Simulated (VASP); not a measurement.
Here is a VASP 6.6.1 calculation.

INCAR

```
SYSTEM = ZrS2
PREC     = Accurate       ! precision mode
ENCUT    = 400            ! plane-wave cutoff, eV
EDIFF    = 1E-6           ! SCF threshold, eV
ISMEAR   = 0              ! smearing method
SIGMA    = 0.02           ! smearing width, eV
LREAL    = .FALSE.        ! projectors in reciprocal space
LASPH    = .TRUE.         ! aspherical terms in the spheres
NELM     = 120            ! most SCF steps
ALGO     = Normal         ! electronic algorithm
ISIF     = 2              ! what is computed and relaxed
LWAVE    = .FALSE.        ! write WAVECAR
LCHARG   = .FALSE.        ! write CHGCAR
LDIPOL   = .TRUE.       
IDIPOL   = 3            
DIPOL    = 0.5 0.5 0.500
GGA      = PE             ! functional
IVDW     = 12             ! dispersion correction
NBANDS   = 19             ! bands
GGA_COMPAT= .FALSE.      
NELMDL   = -8
```

The input KPOINTS:

```
regular mesh
0
G
  9 9 1
  0 0 0
```

File POSCAR:

```
ZrS2
1.0
    3.3650000000      0.0000000000      0.0000000000
   -1.6825000000      2.9141754837      0.0000000000
    0.0000000000      0.0000000000     32.0000000000
Zr S
1 2
Direct
    0.0000000000      0.0000000000      0.5000000000
    0.3333333333      0.6666666667      0.5524375000
    0.3333333333      0.6666666667      0.4475625000
```

Potentials or basis: VASP PAW PBE potentials, release 64 (Zr_sv, S).

Launch:

```bash
$ cat potpaw_PBE.64/Zr_sv/POTCAR potpaw_PBE.64/S/POTCAR > POTCAR
$ mpirun -np 1 vasp_std > vasp.out
```

(1) Estimate the band gap on the k mesh.

(2) Predict the dispersion energy per atom.

(3) What does it give for the largest force?

Answers

(1) 0.80 eV (least direct gap 0.95 eV).

(2) -0.278 eV.

(3) 0.795 eV/Å.

Caveat: semilocal functionals underestimate gaps, and a narrow one can read as zero.

Run time: the PBE+D3(BJ) single point behind this (3 atoms in its input) took 1.9 min of wall time on one MPI rank of Intel Xeon (Emerald Rapids). The host was shared with other jobs.
